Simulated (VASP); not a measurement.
Write the native input for VASP 6.6.1 that does the following.

```
Task                   : single point
Functional             : PBE
Potentials or basis    : VASP PAW PBE potentials, release 64 (N, Cd)
Cutoff                 : 520 eV
k mesh                 : 3 × 3 × 3
Occupations            : fermi-dirac, width 0.05 eV
Spin                   : no spin polarisation
Dipole correction      : no
Further INCAR settings : ALGO = Normal; EDIFF = 1e-06; NBANDS = 44
```

The structure of CdN lies in POSCAR:

```
CdN
1.0
    6.1796560000     -1.2239330000      0.2966760000
   -0.6200900000      6.3403120000     -0.5691900000
   -0.3116730000     -0.9794660000      4.6465690000
N Cd
4 4
Direct
    0.2877833919      0.6598399261      0.2997443623
    0.3232274987      0.2977582634      0.1945687634
    0.2341347355      0.0694989030      0.7381792724
    0.7518800709      0.0580702296      0.5413700350
    0.5455233075      0.9318215661      0.9813270489
    0.5774360276      0.4095374666      0.7081137114
    0.8581207343      0.4677431458      0.2219925916
    0.1224002397      0.4327410180      0.7101352948
```

One way to write it, as run:

INCAR

```
PREC = Accurate
ENCUT = 520
EDIFF = 1E-6
ISMEAR = -1
SIGMA = 0.05
LREAL = F
LASPH = T
NELM = 100
ALGO = Normal
ISIF = 2
LWAVE = F
LCHARG = T
GGA = PE
LELF = T
LVHAR = T
NBANDS = 44
```

KPOINTS

```
regular mesh
0
Gamma
  3 3 3
```

Potentials or basis: VASP PAW PBE potentials, release 64 (N, Cd).

Run with:

```bash
$ cat potpaw_PBE.64/N/POTCAR potpaw_PBE.64/Cd/POTCAR > POTCAR
$ mpirun -np 1 vasp_std > vasp.out
```

Results of the run:

```json
{
  "Pressure": "-12.5 GPa",
  "Largest force": "3.072 eV/Å",
  "Band gap on the k mesh": "0.01 eV (least direct gap 0.17 eV)"
}
```

Caveat: the k points lie up to 0.46 Å⁻¹ apart.

It took 74 s on 1 thread of Intel(R) Xeon(R) 6975P-C (Granite Rapids) (shared host), peak memory 0.31 GiB.
